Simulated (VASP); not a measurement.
# KBr (Pmma) in VASP: further runs, part 2 of 2

VASP 6.6.1.

## 3. Single point, LDA (atoms displaced along a vibrational mode, the cell strained)

Input file INCAR:

```
PREC = Accurate ; ENCUT = 520
EDIFF = 1E-7 ; ISMEAR = 0
SIGMA = 0.05 ; LREAL = False
LASPH = True ; NELM = 100
ALGO = Normal ; ISIF = 2
LWAVE = False ; LCHARG = False
GGA = CA ; NBANDS = 24
```

Input file KPOINTS:

```
regular mesh
0
Gamma
  6 6 4
```

Input file POSCAR:

```
KBr
1.0
    3.7660509792      0.0000000000      0.0000000000
    0.0000000000      3.7660509792      0.0000000000
    0.0000000000      0.0000000000      7.5321019583
K Br
2 2
Direct
    0.0000000000      0.0000000000      0.0000000000
    0.0000000000      0.0000000000      0.5000000000
    0.4418278613      0.5000000000      0.2500000000
    0.5581721387      0.5000000000      0.7500000000
```

Potentials or basis: VASP PAW LDA potentials, release 64 (K_sv, Br).

Run with:

```bash
cat potpaw_LDA.64/K_sv/POTCAR potpaw_LDA.64/Br/POTCAR > POTCAR
mpirun -np 1 vasp_std > vasp.out
```

OUTCAR:

```text
PREC = Accurate
   ENCUT = 520
   EDIFF = 1E-7
   ISMEAR = 0
   LREAL = False
   LASPH = True
   NELM = 100
   ISIF = 2
   GGA = CA

 ion  position               nearest neighbor table
   1  0.000  0.000  0.000-   3 3.14   4 3.14   3 3.14   4 3.14   2 3.77   2 3.77
   2  0.000  0.000  0.500-   3 3.14   4 3.14   3 3.14   4 3.14   1 3.77   1 3.77
   3  0.442  0.500  0.250-   1 3.14   2 3.14   1 3.14   2 3.14
   4  0.558  0.500  0.750-   1 3.14   2 3.14   1 3.14   2 3.14

  LATTYP: Found a simple tetragonal cell.
 ALAT       =     3.7660509792
 C/A-ratio  =     2.0000000000

  Lattice vectors:

 A1 = (   3.7660509792,   0.0000000000,   0.0000000000)
 A2 = (   0.0000000000,   3.7660509792,   0.0000000000)
 A3 = (   0.0000000000,   0.0000000000,   7.5321019583)

Analysis of symmetry for initial positions (statically):
=====================================================================
 Subroutine PRICEL returns:
 Original cell was already a primitive cell.

 Routine SETGRP: Setting up the symmetry group for a
 simple tetragonal supercell.

 Subroutine GETGRP returns: Found  8 space group operations
 (whereof  4 operations were pure point group operations)
 out of a pool of 16 trial point group operations.

The static configuration has the point symmetry C_2h.
 The point group associated with its full space group is D_2h.

Analysis of symmetry for dynamics (positions and initial velocities):
=====================================================================
 Subroutine PRICEL returns:
 Original cell was already a primitive cell.

 Routine SETGRP: Setting up the symmetry group for a
 simple tetragonal supercell.

 Subroutine GETGRP returns: Found  8 space group operations
 (whereof  4 operations were pure point group operations)
 out of a pool of 16 trial point group operations.

[... 115 lines left out ...]
   PSTRESS=    0.0 pullay stress
   NELECT =      32.0000    total number of electrons
   NUPDOWN=      -1.0000    fix difference up-down
   EMIN   =  10.00;   EMAX   =-10.00  energy-range for DOS
   EFERMI =   0.00;   METHOD = LEGACY
   ISMEAR =     0;   SIGMA  =   0.05  broadening in eV -4-tet -1-fermi 0-gaus
   EFERMI_NEDOS =   21; number of points for ismear=-14 and -15
   IALGO  =     38    algorithm
   IMIX   =      4    mixing-type and parameters
     AMIX     =   0.40;   BMIX     =  1.00
     AMIX_MAG =   1.60;   BMIX_MAG =  1.00
  volume/ion in A,a.u.               =      26.71       180.23
  Fermi-wavevector in a.u.,A,eV,Ry     =   1.095373  2.069955 16.324837  1.199842
  Thomas-Fermi vector in A             =   2.231695
   LORBIT       =      0    0 simple, 1 ext, 2 COOP (PROOUT), +10 PAW based schemes
   GGA     = CA    functional components
   LHFCALC =     F    Hartree Fock is set to
   AEXX    =    0.0000 exact exchange contribution
   IVDW    =     0    specifies the selected vdW correction
   LEPSILON=     F    determine dielectric tensor
   LRPA    =     F    only Hartree local field effects (RPA)
 non-spin polarized calculation
 Gauss-broadening in eV      SIGMA  =   0.05
  energy-cutoff  :      520.00
  volume of cell :      106.83
 maximum number of plane-waves:      2924
   NGX = 15   NGY = 15   NGZ = 29

 number of electron      32.0000000 magnetization

 Free energy of the ion-electron system (eV)
  ---------------------------------------------------
  ext. energy  EPLUGINS =         0.00000000
  ---------------------------------------------------
  free energy    TOTEN  =       -13.46078091 eV

  energy without entropy =      -13.46078091  energy(sigma->0) =      -13.46078091

 E-fermi :   0.6255     XC(G=0):  -9.2242

 val. band max:        0.2978009865   @ k =   0.5000   0.0000   0.0000
 cond. band min:       4.5454620946   @ k =   0.0000   0.0000   0.0000
 fundamental gap:      4.2476611081
 Fermi energy:         0.6254829651

 k-point     1 :       0.0000    0.0000    0.0000
  band No.  band energies     occupation
      1     -27.7468      2.00000
      2     -27.7172      2.00000
      3     -13.2618      2.00000
      4     -13.0188      2.00000
      5     -11.3999      2.00000
      6     -11.3888      2.00000
[... 637 lines left out ...]
     23       9.1664      0.00000
     24       9.3735      0.00000

 [... further k-points ...]
[... 5 lines left out ...]
  --------------------------------------------------------------------------------------
  -------------------------------------------------------------------------------------
  Total        1.2008127      1.4325911      1.3027045      0.0000000      0.0000000      0.0000000
  in kB       18.0093179     21.4854402     19.5374519      0.0000000      0.0000000      0.0000000
  external PRESSURE =      19.6774033 kB  Pullay stress =       0.0000000 kB

 VOLUME and BASIS-vectors are now :
 -----------------------------------------------------------------------------
  energy-cutoff  :      520.00
  volume of cell :      106.83
      direct lattice vectors                 reciprocal lattice vectors
     3.766050979  0.000000000  0.000000000     0.265530128  0.000000000  0.000000000
     0.000000000  3.766050979  0.000000000     0.000000000  0.265530128  0.000000000
     0.000000000  0.000000000  7.532101958     0.000000000  0.000000000  0.132765064

 POSITION                                       TOTAL-FORCE (eV/Angst)
 -----------------------------------------------------------------------------------
      0.00000      0.00000      0.00000         0.000000      0.000000     -0.000000
      0.00000      0.00000      3.76605         0.000000      0.000000     -0.000000
      1.66395      1.88303      1.88303         0.306127     -0.000000     -0.000000
      2.10210      1.88303      5.64908        -0.306127      0.000000      0.000000
 -----------------------------------------------------------------------------------
    total drift:                                0.000000     -0.000000      0.000000

  FREE ENERGIE OF THE ION-ELECTRON SYSTEM (eV)
  ---------------------------------------------------
  free  energy   TOTEN  =       -13.4607809133 eV

  energy  without entropy=      -13.4607809133  energy(sigma->0) =      -13.46078091
```

OSZICAR:

```text
N       E                     dE             d eps       ncg     rms          rms(c)
DAV:   1     0.239313452452E+03    0.23931E+03   -0.14413E+04  2304   0.121E+03
DAV:   2     0.533946437222E+01   -0.23397E+03   -0.21844E+03  2744   0.332E+02
DAV:   3    -0.133323266878E+02   -0.18672E+02   -0.18557E+02  3832   0.778E+01
DAV:   4    -0.138054088577E+02   -0.47308E+00   -0.47178E+00  3352   0.121E+01
DAV:   5    -0.138146697103E+02   -0.92609E-02   -0.92597E-02  3448   0.154E+00    0.606E+00
DAV:   6    -0.135195303059E+02    0.29514E+00   -0.40057E-01  2856   0.302E+00    0.442E+00
DAV:   7    -0.134632389104E+02    0.56291E-01   -0.32327E-01  2960   0.281E+00    0.150E+00
DAV:   8    -0.134608000581E+02    0.24389E-02   -0.80547E-02  3152   0.169E+00    0.284E-01
DAV:   9    -0.134607887178E+02    0.11340E-04   -0.18642E-03  3080   0.240E-01    0.135E-01
DAV:  10    -0.134607961314E+02   -0.74135E-05   -0.32763E-04  3192   0.874E-02    0.386E-02
DAV:  11    -0.134607803741E+02    0.15757E-04   -0.74025E-05  3056   0.425E-02    0.634E-03
DAV:  12    -0.134607809030E+02   -0.52889E-06   -0.47035E-06  3024   0.143E-02    0.276E-03
DAV:  13    -0.134607809133E+02   -0.10308E-07   -0.36353E-07  2832   0.295E-03
   1 F= -.13460781E+02 E0= -.13460781E+02  d E =-.543376E-22
```

Wall time 3.1 min (1 thread of Intel Xeon 8259CL, shared host); peak memory 0.21 GiB.

What came out:

```yaml
Free_energy: -13.4608 eV
Pressure: 2.0 GPa
Largest_force: 0.306 eV/Å
Band_gap_on_the_k_mesh: 4.25 eV (least direct gap 4.55 eV)
```

Forces in eV/Å, atoms in the order of the input:
```
K    0.000  0.000  0.000
K    0.000  0.000  0.000
Br   0.306  0.000  0.000
Br  -0.306  0.000  0.000
```

Stress tensor (GPa, compression positive):
```
1.80 0.00 0.00
0.00 2.15 0.00
0.00 0.00 1.95
```

Caveat: the cell differs from its parent crystal (atoms displaced along a vibrational mode, the cell strained). A k mesh can miss the band edges.
